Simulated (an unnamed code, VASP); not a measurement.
# MgSe: VASP beside the unnamed code

Contents of INCAR:

```
SYSTEM = MgSe
PREC     = Accurate       ! precision mode
ENCUT    = 520            ! plane-wave cutoff, eV
EDIFF    = 1E-8           ! SCF threshold, eV
ISMEAR   = -1             ! smearing method
SIGMA    = 0.02           ! smearing width, eV
LREAL    = .FALSE.        ! projectors in reciprocal space
LASPH    = .TRUE.         ! aspherical terms in the spheres
NELM     = 120            ! most SCF steps
ALGO     = Normal         ! electronic algorithm
ISIF     = 2              ! what is computed and relaxed
LWAVE    = .FALSE.        ! write WAVECAR
LCHARG   = .FALSE.        ! write CHGCAR
GGA      = PE             ! functional
LEFG     = .TRUE.       
NBANDS   = 11             ! bands
GGA_COMPAT= .FALSE.
```

The input KPOINTS:

```
regular mesh
0
G
  11 11 11
  0 0 0
```

The input POSCAR:

```
MgSe
1.0
    0.0000000000      2.7255000000      2.7255000000
    2.7255000000      0.0000000000      2.7255000000
    2.7255000000      2.7255000000      0.0000000000
Mg Se
1 1
Direct
    0.0000000000      0.0000000000      0.0000000000
    0.5000000000      0.5000000000      0.5000000000
```

Input for the unnamed code:

```yaml
crystal:
  lattice:
    - [0.0, 2.7255, 2.7255]
    - [2.7255, 0.0, 2.7255]
    - [2.7255, 2.7255, 0.0]
  atoms:
    - { symbol: Mg, position: [0.0, 0.0, 0.0] }
    - { symbol: Se, position: [0.5, 0.5, 0.5] }
kpoints:
  mp_grid: { grid: [11, 11, 11] }
scf:
  occupations: { method: fermi_dirac, width: 0.02 }
hamiltonian:
  xc: pbe
  pseudopotentials: { kind: paw }
output:
  forces: true
  stress: true
  eigenvalues: true
  efg: { contact_densities: true }
```

Alike in both runs: task electric field gradients; functional PBE; k mesh 11 × 11 × 11; occupations fermi-dirac, width 0.02 eV; no spin polarisation.

```csv
,VASP,unnamed code
version,VASP 6.6.1,unnamed code
potentials or method,"VASP PAW PBE potentials, release 64 (Mg, Se)","PAW with the unnamed code's default frozen-core files, scalar-relativistic"
plane-wave cutoff (eV),520,420
valence electrons in the cell,8,26
```

```tsv
	VASP	unnamed code	unnamed code less VASP
gap on the k mesh at the Fermi level (eV)	1.89	1.91	+0.023
pressure (GPa)	1.9	2.0	+0.13
```

VASP's potentials hold 8 valence electrons a cell and the unnamed code's 26, so a difference there can come from the potentials and not from the codes.
